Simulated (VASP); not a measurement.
# ZnO (P6_3mc) in VASP: a series of runs

ZnO is run at these levels: LDA; tasks: single point.

Program: VASP 6.6.1. These are calculated values, not measurements. Logs are shortened: lines on timing, memory, paths and dates and some standing lists are left out, and cuts for length are marked.

## (1) The cell of the first run

The structure is hexagonal, space group P6_3mc (No. 186). The conventional cell has a = 3.187 Å, b = 3.187 Å, c = 5.153 Å, α = 90.00°, β = 90.00°, γ = 120.00°. Zn (site symmetry 3m) has 4 O at 1.94 to 1.95 Å within 2.6 Å. Within 2.6 Å of O (site symmetry 3m) lie 4 Zn at 1.94 to 1.95 Å.

## (2) Single point, LDA

File INCAR:

```
ALGO = Normal
EDIFF = 1E-6
ENCUT = 600
GGA_COMPAT = False
ISIF = 2
ISMEAR = 0
LASPH = True
LCHARG = True
LELF = True
LREAL = False
LVHAR = True
LWAVE = False
NBANDS = 26
NELM = 120
PREC = Accurate
SIGMA = 0.02
```

File KPOINTS:

```
k-points
0
Gamma
  9 9 6
```

File POSCAR:

```
ZnO
1.0
    3.1869649732      0.0000000000      0.0000000000
   -1.5934824866      2.7599926277      0.0000000000
    0.0000000000      0.0000000000      5.1527633937
Zn O
2 2
Direct
    0.3333333333      0.6666666667     -0.0001974645
    0.6666666667      0.3333333333      0.4998025355
    0.3333333333      0.6666666667      0.3781974645
    0.6666666667      0.3333333333      0.8781974645
```

Potentials or basis: VASP PAW LDA potentials, release 64 (Zn, O).

Started as:

```console
$ cat potpaw_LDA.64/Zn/POTCAR potpaw_LDA.64/O/POTCAR > POTCAR
$ mpirun -np 1 vasp_std > vasp.out
```

OUTCAR:

```text
EDIFF = 1E-6
   ENCUT = 600
   ISIF = 2
   ISMEAR = 0
   LASPH = True
   LREAL = False
   NELM = 120
   PREC = Accurate

 ion  position               nearest neighbor table
   1  0.333  0.667  1.000-   4 1.94   4 1.94   4 1.94   3 1.95
   2  0.667  0.333  0.500-   3 1.94   3 1.94   3 1.94   4 1.95
   3  0.333  0.667  0.378-   2 1.94   2 1.94   2 1.94   1 1.95
   4  0.667  0.333  0.878-   1 1.94   1 1.94   1 1.94   2 1.95

  LATTYP: Found a hexagonal cell.
 ALAT       =     3.1869649732
 C/A-ratio  =     1.6168246081

  Lattice vectors:

 A1 = (   3.1869649732,   0.0000000000,   0.0000000000)
 A2 = (  -1.5934824866,   2.7599926277,   0.0000000000)
 A3 = (   0.0000000000,   0.0000000000,   5.1527633937)

Analysis of symmetry for initial positions (statically):
=====================================================================
 Subroutine PRICEL returns:
 Original cell was already a primitive cell.

 Routine SETGRP: Setting up the symmetry group for a
 hexagonal supercell.

 Subroutine GETGRP returns: Found 12 space group operations
 (whereof  6 operations were pure point group operations)
 out of a pool of 24 trial point group operations.

The static configuration has the point symmetry C_3v.
 The point group associated with its full space group is C_6v.

Analysis of symmetry for dynamics (positions and initial velocities):
=====================================================================
 Subroutine PRICEL returns:
 Original cell was already a primitive cell.

 Routine SETGRP: Setting up the symmetry group for a
 hexagonal supercell.

 Subroutine GETGRP returns: Found 12 space group operations
 (whereof  6 operations were pure point group operations)
 out of a pool of 24 trial point group operations.

The dynamic configuration has the point symmetry C_3v.
 The point group associated with its full space group is C_6v.

 Subroutine INISYM returns: Found 12 space group operations
 (whereof  6 operations are pure point group operations),
 and found     1 'primitive' translations

----------------------------------------------------------------------------------------

                                     Primitive cell

  volume of cell :      45.3237

  direct lattice vectors                    reciprocal lattice vectors
     3.186964973  0.000000000  0.000000000     0.313778158  0.181159904  0.000000000
    -1.593482487  2.759992628  0.000000000     0.000000000  0.362319808  0.000000000
[... 84 lines left out ...]
   LNONCOLLINEAR =      F non collinear calculations
   LSORBIT =      F    spin-orbit coupling
   LASPH  =      T    aspherical Exc in radial PAW
   ENCUT  =  600.0 eV  44.10 Ry    6.64 a.u.   6.37  6.37 10.29*2*pi/ulx,y,z
   NELM   =    120;   NELMIN=  2; NELMDL= -5     # of ELM steps
   EDIFF  = 0.1E-05   stopping-criterion for ELM
   LREAL  =      F    real-space projection
[... 7 lines left out ...]
   TEBEG  =    0.0;   TEEND  =   0.0 temperature during run
   PSTRESS=    0.0 pullay stress
   NELECT =      36.0000    total number of electrons
   NUPDOWN=      -1.0000    fix difference up-down
   EMIN   =  10.00;   EMAX   =-10.00  energy-range for DOS
   EFERMI =   0.00;   METHOD = LEGACY
   ISMEAR =     0;   SIGMA  =   0.02  broadening in eV -4-tet -1-fermi 0-gaus
   EFERMI_NEDOS =   21; number of points for ismear=-14 and -15
   IALGO  =     38    algorithm
   IMIX   =      4    mixing-type and parameters
     AMIX     =   0.40;   BMIX     =  1.00
     AMIX_MAG =   1.60;   BMIX_MAG =  1.00
  volume/ion in A,a.u.               =      11.33        76.46
  Fermi-wavevector in a.u.,A,eV,Ry     =   1.516121  2.865053 31.274663  2.298623
  Thomas-Fermi vector in A             =   2.625553
   LORBIT       =      0    0 simple, 1 ext, 2 COOP (PROOUT), +10 PAW based schemes
   GGA     = CA    functional components
   LHFCALC =     F    Hartree Fock is set to
   AEXX    =    0.0000 exact exchange contribution
   IVDW    =     0    specifies the selected vdW correction
   LEPSILON=     F    determine dielectric tensor
   LRPA    =     F    only Hartree local field effects (RPA)
 non-spin polarized calculation
 Gauss-broadening in eV      SIGMA  =   0.02
  energy-cutoff  :      600.00
  volume of cell :       45.32
 maximum number of plane-waves:      1532
 NGX is ok and might be reduce to    28

 number of electron      35.9999998 magnetization

 Free energy of the ion-electron system (eV)
  ---------------------------------------------------
  ext. energy  EPLUGINS =         0.00000000
  ---------------------------------------------------
  free energy    TOTEN  =       -21.16161871 eV

  energy without entropy =      -21.16161871  energy(sigma->0) =      -21.16161871

 E-fermi :   1.4863     XC(G=0): -11.7255

 val. band max:        1.3507745935   @ k =   0.0000   0.0000   0.0000
 cond. band min:       2.1599714594   @ k =   0.0000   0.0000   0.0000
 fundamental gap:      0.8091968659
 Fermi energy:         1.4863107829

 k-point     1 :       0.0000    0.0000    0.0000
  band No.  band energies     occupation
      1     -16.8737      2.00000
      2     -16.0308      2.00000
      3      -4.7748      2.00000
      4      -4.6818      2.00000
      5      -4.6818      2.00000
      6      -4.6442      2.00000
[... 685 lines left out ...]
     25      14.7302      0.00000
     26      16.0268      0.00000

 [... further k-points ...]

------------------------ aborting loop because EDIFF is reached ----------------------------------------

  FORCE on cell =-STRESS in cart. coord.  units (eV):
  Direction    XX          YY          ZZ          XY          YZ          ZX
  --------------------------------------------------------------------------------------
  -------------------------------------------------------------------------------------
  Total        0.2512603      0.2512603      0.2497464      0.0000000     -0.0000000      0.0000000
  in kB        8.8819649      8.8819649      8.8284496      0.0000000     -0.0000000      0.0000000
  external PRESSURE =       8.8641265 kB  Pullay stress =       0.0000000 kB

 VOLUME and BASIS-vectors are now :
 -----------------------------------------------------------------------------
  energy-cutoff  :      600.00
  volume of cell :       45.32
      direct lattice vectors                 reciprocal lattice vectors
     3.186964973  0.000000000  0.000000000     0.313778158  0.181159904  0.000000000
    -1.593482487  2.759992628  0.000000000     0.000000000  0.362319808  0.000000000
     0.000000000  0.000000000  5.152763394     0.000000000  0.000000000  0.194070623

 POSITION                                       TOTAL-FORCE (eV/Angst)
 -----------------------------------------------------------------------------------
     -0.00000      1.84000      5.15175        -0.000000     -0.000000      0.001404
      1.59348      0.92000      2.57536        -0.000000      0.000000      0.001404
     -0.00000      1.84000      1.94876         0.000000      0.000000     -0.001404
      1.59348      0.92000      4.52514        -0.000000      0.000000     -0.001404
 -----------------------------------------------------------------------------------
    total drift:                               -0.000000     -0.000000     -0.000406

  FREE ENERGIE OF THE ION-ELECTRON SYSTEM (eV)
  ---------------------------------------------------
  free  energy   TOTEN  =       -21.1616187142 eV

  energy  without entropy=      -21.1616187142  energy(sigma->0) =      -21.16161871
```

OSZICAR:

```text
N       E                     dE             d eps       ncg     rms          rms(c)
DAV:   1     0.309685465243E+03    0.30969E+03   -0.19877E+04  2528   0.226E+03
DAV:   2     0.900626067512E+01   -0.30068E+03   -0.28111E+03  2626   0.444E+02
DAV:   3    -0.235729360440E+02   -0.32579E+02   -0.32151E+02  2736   0.146E+02
DAV:   4    -0.242352014103E+02   -0.66227E+00   -0.66072E+00  2774   0.208E+01
DAV:   5    -0.242385738670E+02   -0.33725E-02   -0.33723E-02  2730   0.155E+00    0.156E+01
DAV:   6    -0.210645702305E+02    0.31740E+01   -0.59999E+00  3992   0.608E+01    0.100E+01
DAV:   7    -0.212265319225E+02   -0.16196E+00   -0.26877E+00  2576   0.165E+01    0.585E+00
DAV:   8    -0.212105577418E+02    0.15974E-01   -0.54425E-01  3332   0.708E+00    0.165E+00
DAV:   9    -0.211595172875E+02    0.51040E-01   -0.10122E-01  3618   0.661E+00    0.318E-01
DAV:  10    -0.211616769580E+02   -0.21597E-02   -0.35030E-02  2532   0.131E+00    0.924E-02
DAV:  11    -0.211616187170E+02    0.58241E-04   -0.42253E-04  3150   0.298E-01    0.225E-02
DAV:  12    -0.211616178404E+02    0.87655E-06   -0.69060E-05  3034   0.265E-01    0.813E-03
DAV:  13    -0.211616187142E+02   -0.87374E-06   -0.78405E-06  3196   0.839E-02
   1 F= -.21161619E+02 E0= -.21161619E+02  d E =-.526974E-24
```

stdout:

```text
POSCAR found type information on POSCAR ZnO
 POSCAR found :  2 types and       4 ions
 scaLAPACK will be used
 LDA part: xc-table for (Slater(with rela. corr.)+CA(PZ))
 , standard interpolation
 POSCAR, INCAR and KPOINTS ok, starting setup
 FFT: planning ... GRIDC
 FFT: planning ... GRID_SOFT
 FFT: planning ... GRID
 WAVECAR not read
 entering main loop
```

Wall time 50 s (1 thread of Intel Xeon 8481C, shared host); peak memory 0.19 GiB.

What came out:

```yaml
Free_energy: -21.1616 eV
Pressure: 0.9 GPa
Band_gap_on_the_k_mesh: 0.81 eV
```

Levels at points of the mesh, in eV from the valence-band top:
| k point | band 16 | band 17 | band 18 | band 19 | band 20 | band 21 |
| --- | --- | --- | --- | --- | --- | --- |
| (0.00, 0.00, 0.00) | -0.11 | 0.00 | 0.00 | 0.81 | 5.30 | 8.20 |
| (0.00, 0.00, 0.50) | -0.43 | -0.43 | -0.43 | 3.49 | 3.49 | 10.06 |

## (3) Single point, LDA

File INCAR:

```
SYSTEM = ZnO
PREC = Accurate ; ENCUT = 600
EDIFF = 1E-6 ; ISMEAR = 0
SIGMA = 0.02 ; LREAL = .FALSE.
LASPH = .TRUE. ; NELM = 120
ALGO = Normal ; ISIF = 2
LWAVE = .FALSE. ; LCHARG = .FALSE.
GGA = CA ; NBANDS = 26
GGA_COMPAT = .FALSE.
```

File KPOINTS:

```
regular mesh
0
G
  12 12 6
  0 0 0
```

POSCAR is that of step 2.

Potentials or basis: VASP PAW LDA potentials, release 64 (Zn, O).

Started as:

```console
$ cat potpaw_LDA.64/Zn/POTCAR potpaw_LDA.64/O/POTCAR > POTCAR
$ mpirun -np 1 vasp_std > vasp.out
```

OUTCAR:

```text
SYSTEM = ZnO
   PREC = Accurate
   ENCUT = 600
   EDIFF = 1E-6
   ISMEAR = 0
   LREAL = .FALSE.
   LASPH = .TRUE.
   NELM = 120
   ISIF = 2
   GGA = CA

 ion  position               nearest neighbor table
   1  0.333  0.667  1.000-   4 1.94   4 1.94   4 1.94   3 1.95
   2  0.667  0.333  0.500-   3 1.94   3 1.94   3 1.94   4 1.95
   3  0.333  0.667  0.378-   2 1.94   2 1.94   2 1.94   1 1.95
   4  0.667  0.333  0.878-   1 1.94   1 1.94   1 1.94   2 1.95

  LATTYP: Found a hexagonal cell.
 ALAT       =     3.1869649732
 C/A-ratio  =     1.6168246081

  Lattice vectors:

 A1 = (   3.1869649732,   0.0000000000,   0.0000000000)
 A2 = (  -1.5934824866,   2.7599926277,   0.0000000000)
 A3 = (   0.0000000000,   0.0000000000,   5.1527633937)

Analysis of symmetry for initial positions (statically):
=====================================================================
 Subroutine PRICEL returns:
 Original cell was already a primitive cell.

 Routine SETGRP: Setting up the symmetry group for a
 hexagonal supercell.
[... 170 lines left out ...]
  free energy    TOTEN  =       -21.16174424 eV

  energy without entropy =      -21.16174424  energy(sigma->0) =      -21.16174424

 E-fermi :   1.4862     XC(G=0): -11.7256

 val. band max:        1.3505253641   @ k =   0.0000   0.0000   0.0000
 cond. band min:       2.1598996192   @ k =   0.0000   0.0000   0.0000
 fundamental gap:      0.8093742552
 Fermi energy:         1.4861911082

 k-point     1 :       0.0000    0.0000    0.0000
  band No.  band energies     occupation
      1     -16.8739      2.00000
      2     -16.0310      2.00000
      3      -4.7749      2.00000
      4      -4.6819      2.00000
      5      -4.6819      2.00000
      6      -4.6443      2.00000
[... 685 lines left out ...]
     25      14.8630      0.00000
     26      15.5414      0.00000

 [... further k-points ...]

------------------------ aborting loop because EDIFF is reached ----------------------------------------

  FORCE on cell =-STRESS in cart. coord.  units (eV):
  Direction    XX          YY          ZZ          XY          YZ          ZX
  --------------------------------------------------------------------------------------
  -------------------------------------------------------------------------------------
  Total        0.2519673      0.2519673      0.2512022      0.0000000      0.0000000      0.0000000
  in kB        8.9069578      8.9069578      8.8799105      0.0000000      0.0000000      0.0000000
  external PRESSURE =       8.8979420 kB  Pullay stress =       0.0000000 kB

 VOLUME and BASIS-vectors are now :
 -----------------------------------------------------------------------------
  energy-cutoff  :      600.00
  volume of cell :       45.32
      direct lattice vectors                 reciprocal lattice vectors
     3.186964973  0.000000000  0.000000000     0.313778158  0.181159904  0.000000000
    -1.593482487  2.759992628  0.000000000     0.000000000  0.362319808  0.000000000
     0.000000000  0.000000000  5.152763394     0.000000000  0.000000000  0.194070623

 POSITION                                       TOTAL-FORCE (eV/Angst)
 -----------------------------------------------------------------------------------
     -0.00000      1.84000      5.15175        -0.000000      0.000000      0.001374
      1.59348      0.92000      2.57536         0.000000     -0.000000      0.001374
     -0.00000      1.84000      1.94876         0.000000     -0.000000     -0.001374
      1.59348      0.92000      4.52514        -0.000000      0.000000     -0.001374
 -----------------------------------------------------------------------------------
    total drift:                               -0.000000     -0.000000     -0.000374

  FREE ENERGIE OF THE ION-ELECTRON SYSTEM (eV)
  ---------------------------------------------------
  free  energy   TOTEN  =       -21.1617442404 eV

  energy  without entropy=      -21.1617442404  energy(sigma->0) =      -21.16174424
```

Wall time 82 s (1 thread of Intel Xeon 8481C, shared host); peak memory 0.22 GiB.

Results:

* Free energy: -21.1617 eV
* Pressure: 0.9 GPa
* Band gap on the k mesh: 0.81 eV
